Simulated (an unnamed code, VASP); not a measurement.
**CdH: VASP beside the unnamed code**

```
CELL_PARAMETERS angstrom
1.86135 1.07465 2.29587
-1.86135 1.07465 2.29587
0.00000 -2.14930 2.29587
ATOMIC_POSITIONS crystal
Cd 0.00000 0.00000 0.00000
H 0.50000 0.50000 0.50000
```

Alike in both runs: functional PBE; k mesh 6 × 6 × 6; occupations gaussian, width 0.1 eV; no spin polarisation.

The unnamed code relaxed the structure, and its values are those at the end. VASP's run is a single point on that final structure, the one shown.

|  | VASP | unnamed code |
| --- | --- | --- |
| version | VASP 6.6.1 | unnamed code |
| potentials or method | VASP PAW PBE potentials, release 64 (Cd, H) | scalar-relativistic, plane waves, PAW |
| plane-wave cutoff (eV) | 520 | 420 |
| valence electrons in the cell | 13 | 21 |

```tsv
	VASP	unnamed code	unnamed code less VASP
gap on the k mesh at the Fermi level (eV)	none	none	-
pressure (GPa)	0.3	0.0	-0.29
```

A gap of «none» marks a metal or a gap that the smearing closes. VASP's potentials hold 13 valence electrons a cell and the unnamed code's 21, so a difference there can come from the potentials and not from the codes.

How long it took:

- unnamed code: 3.6 s of wall time on 2 threads of an Arm Neoverse V2, started by `dft run input.yaml --threads 2 --pin off --max-ram 5120MiB --backend cpu --events-out ev --progress --plain --runs-dir out`.

Each run was timed once on a shared host, so it is rough. The unnamed code's time covers its whole relaxation, of 9 steps. The unnamed code was a development build.
